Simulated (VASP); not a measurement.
Runs of VASP 6.6.1 on LiTcO3. The structure is that of space group Pm-3m (No. 221), or close to it. The cells are those of the table. 

```tsv
cell	gap on the mesh (eV)	pressure (GPa)
a = 3.854 Å, 5 atoms	none	-13.6
a = 3.802 Å, 5 atoms	none	-6.2
a = 3.828 Å, 5 atoms	none	-10.1
a = 3.775 Å, 5 atoms	none	(b)
a = 3.905 Å, 5 atoms	none	(a)
```

Alike in all rows: task single point; level LDA; potentials or basis VASP PAW LDA potentials, release 64 (Li_sv, Tc_pv, O); no spin polarisation; k mesh 6 × 6 × 6; cutoff (eV) 750; smearing fermi-dirac 0.1 eV.

Question: Estimate the missing entries.

Answer: (a) -19.4; (b) -1.9.

Caveats: the cell stands under tension (at least some runs).

A k mesh can miss the band edges, and the runs leave out spin-orbit coupling on Tc.

A gap of «none» marks levels without a gap at the run's occupations.

Run times: 5 timed runs behind this (LDA single point; inputs of 5 atoms) needed 26 to 35 s of wall time each (median 28 s), on one MPI rank of Intel Xeon (Emerald Rapids) or Intel Xeon 8481C. The hosts were shared, so the times are rough.
